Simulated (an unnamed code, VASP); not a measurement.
## Rh: VASP beside the unnamed code

INCAR

```
ALGO = Fast
EDIFF = 1E-6
ENCUT = 520
GGA = PS
ISIF = 2
ISMEAR = 0
LASPH = True
LCHARG = False
LREAL = False
LWAVE = False
NBANDS = 22
NELM = 80
PREC = Accurate
SIGMA = 0.15
```

File KPOINTS:

```
k-points
0
Gamma
  21 21 12
```

The input POSCAR:

```
Rh
1.0
    2.6530312782      0.0000000000      0.0000000000
   -1.3265156391      2.2975924840      0.0000000000
    0.0000000000      0.0000000000      4.4470110286
Rh
2
Direct
    0.6666666667      0.3333333333      0.7500000000
    0.3333333333      0.6666666667      0.2500000000
```

Input for the unnamed code:

```yaml
crystal:
  lattice:
    - [2.6530312782, 0.0, 0.0]
    - [-1.3265156391, 2.297592484, 0.0]
    - [0.0, 0.0, 4.4470110286]
  atoms:
    - { symbol: Rh, position: [0.6666666667, 0.3333333333, 0.75] }
    - { symbol: Rh, position: [0.3333333333, 0.6666666667, 0.25] }
basis:
  ecutwfc: 420
kpoints:
  mp_grid: { grid: [21, 21, 12] }
hamiltonian:
  xc: pbesol
  pseudopotentials: { kind: paw, paw: { folder: soft_1 } }
scf:
  occupations: { method: gaussian, width: 0.15 }
output:
  forces: true
  stress: true
  eigenvalues: true
```

Alike in both runs: task single point; functional PBEsol; k mesh 21 × 21 × 12; occupations gaussian, width 0.15 eV; no spin polarisation.

|  | VASP | unnamed code |
| --- | --- | --- |
| version | VASP 6.6.1 | unnamed code |
| potentials or method | VASP PAW PBE potentials, release 64 (Rh_pv) | scalar-relativistic, plane waves, PAW |
| plane-wave cutoff (eV) | 520 | 420 |
| valence electrons in the cell | 30 | 34 |

```csv
,VASP,unnamed code,unnamed code less VASP
gap on the k mesh at the Fermi level (eV),none,none,-
pressure (GPa),0.2,0.4,+0.14
"traceless stress, the component that is largest in VASP (GPa)",-7.40,-7.40,0.000
```

VASP's potentials were made for PBE, not for PBEsol, and the unnamed code warns of the same on its side. A gap of «none» marks a metal or a gap that the smearing closes. With one functional, cell and mesh, what is left measures potentials, basis and numerics. VASP's potentials hold 30 valence electrons a cell and the unnamed code's 34, so a difference there can come from the potentials and not from the codes.

Cost of the runs:

|  | VASP | unnamed code |
| --- | --- | --- |
| wall time | not given | 15 s |
| run on | 1 core | 1 thread |
| processor | AMD EPYC 7571 | Arm Neoverse N1 |
| launch command | `mpirun -np 1 vasp_std > vasp.out` | `dft run input.yaml --threads 1 --pin off --max-ram 2048MiB --backend cpu --events-out ev --progress --plain --runs-dir out` |

Each run was timed once on a shared host, so it is rough. A time includes anything else that the run computed. The unnamed code was a development build. These times show the scale of the cost.
